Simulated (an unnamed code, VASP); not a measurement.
C10N in VASP and in the unnamed code

```
C N
1.0
     5.03042    0.00000    0.00000
     0.00000    3.55705    0.00000
     0.00000    0.00000   23.37514
C N
20 2
Direct
  0.25000 0.00000 0.17112
  0.75000 0.00000 0.17112
  0.00000 0.25000 0.17112
  0.50000 0.25000 0.17112
  0.00000 0.50000 0.22492
  0.50000 0.50000 0.22492
  0.25000 0.75000 0.22492
  0.75000 0.75000 0.22492
  0.25000 0.00238 0.27858
  0.75000 0.00238 0.27858
  0.00000 0.24762 0.27858
  0.50000 0.24762 0.27858
  0.00000 0.50947 0.33388
  0.50000 0.50947 0.33388
  0.25000 0.74053 0.33388
  0.75000 0.74053 0.33388
  0.25000 0.02867 0.37968
  0.75000 0.02867 0.37968
  0.00000 0.22133 0.37968
  0.50000 0.22133 0.37968
  0.25000 0.52867 0.50375
  0.25000 0.52867 0.55080
```

Alike in both runs: task single point; functional PBE; dispersion D3(BJ); k mesh 5 × 8 × 1; occupations gaussian, width 0.05 eV; no spin polarisation.

```csv
,VASP,unnamed code
version,VASP 6.6.1,unnamed code
potentials or method,"VASP PAW PBE potentials, release 64 (C, N)","scalar-relativistic, plane waves, PAW"
plane-wave cutoff (eV),520,420
valence electrons in the cell,90,90
```

The unnamed code gave:

* gap on the k mesh at the Fermi level (eV): none
* rms of the force components (eV/Å): 1.137

Question: Estimate VASP's values.

Answer: gap on the k mesh at the Fermi level (eV): none; rms of the force components (eV/Å): 1.191.

Atom by atom the forces differ by 0.313 eV/Å (rms over components). A gap of «none» marks a metal or a gap that the smearing closes.

Noted on VASP's run: the standard files for N, O and F lose accuracy on very short bonds.

Run times:

|  | VASP | unnamed code |
| --- | --- | --- |
| wall time | not given | 28 s |
| run on | 1 core | 2 threads |
| processor | Intel Xeon Platinum 8488C (Sapphire Rapids) | Arm Neoverse V1 |
| launch command | `mpirun -np 1 vasp_std > vasp.out` | `dft run input.yaml --threads 2 --pin off --max-ram 6144MiB --backend cpu --events-out ev --progress --plain --runs-dir out` |

Each time is that of a single run on a shared host, so it is rough. A time includes anything else that the run computed. The unnamed code was a development build. These times show the scale of the cost.
